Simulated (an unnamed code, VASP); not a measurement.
## Ga: VASP beside the unnamed code

INCAR

```
SYSTEM = Ga
PREC = Accurate ; ENCUT = 520
EDIFF = 1E-8 ; ISMEAR = -1
SIGMA = 0.08 ; LREAL = .False.
LASPH = .True. ; NELM = 100
ALGO = Normal ; ISIF = 2
LWAVE = .False. ; LCHARG = .False.
GGA = PE ; LEFG = .True.
NBANDS = 20
```

Contents of KPOINTS:

```
Automatic mesh
0
Gamma
  12 12 10
  0 0 0
```

File POSCAR:

```
Ga
1.0
    1.4703250000     -4.0722500000      0.0130750000
    1.4296750000      4.0577500000     -0.0275750000
   -0.0158500000     -0.0158500000      3.1700000000
Ga
2
Direct
    0.8670000000      0.1330000000      0.2500000000
    0.1330000000      0.8670000000      0.7500000000
```

Input for the unnamed code:

```yaml
crystal:
  lattice:
    - [1.470325, -4.07225, 0.013075]
    - [1.429675, 4.05775, -0.027575]
    - [-0.01585, -0.01585, 3.17]
  atoms:
    - { symbol: Ga, position: [0.867, 0.133, 0.25] }
    - { symbol: Ga, position: [0.133, 0.867, 0.75] }
kpoints:
  mp_grid: { grid: [12, 12, 10] }
scf:
  occupations: { method: fermi_dirac, width: 0.08 }
hamiltonian:
  xc: pbe
  pseudopotentials: { kind: all_electron, datasets: crystal }
output:
  forces: true
  stress: true
  eigenvalues: true
  efg: { contact_densities: true }
```

Change from the starting cell: equal xy, yz and zx shear strains of -1 %, crystal datasets.

Alike in both runs: task electric field gradients; functional PBE; k mesh 12 × 12 × 10; occupations fermi-dirac, width 0.08 eV; no spin polarisation.

```csv
,VASP,unnamed code
version,VASP 6.6.1,unnamed code
potentials or method,"VASP PAW PBE potentials, release 64 (Ga_d), cutoff 520 eV","all-electron PAW with datasets made for the crystal, scalar-relativistic"
```

The unnamed code gave:

| Property | Result |
| --- | --- |
| pressure (GPa) | 1.7 |
| traceless stress, the component that is largest in VASP (GPa) | -2.37 |
| rms of the force components (eV/Å) | 0.113 |
| size of Vzz on the site where it differs most (V/Å²) | 28.5 |

Question: What did VASP give for the same quantities?

Answer: Pressure (GPa): 1.8; traceless stress, the component that is largest in VASP (GPa): -2.39; rms of the force components (eV/Å): 0.114; size of Vzz on the site where it differs most (V/Å²): 26.8.

Atom by atom the forces differ by 0.001 eV/Å (rms over components). The unnamed code ran all-electron here, and VASP with PAW potentials. The unnamed code's warnings: printed levels off.

Cost of the runs:

- unnamed code: 53 s of wall time on 1 thread of an Intel Xeon Platinum 8488C (Sapphire Rapids), started by `dft run input.yaml --threads 1 --pin off --max-ram 3072MiB --backend cpu --events-out ev --progress --plain --runs-dir out`.

Each time is that of a single run on a shared host, so it is rough. A run may also have computed things that aren't shown. The unnamed code was a development build. These times show the scale of the cost.
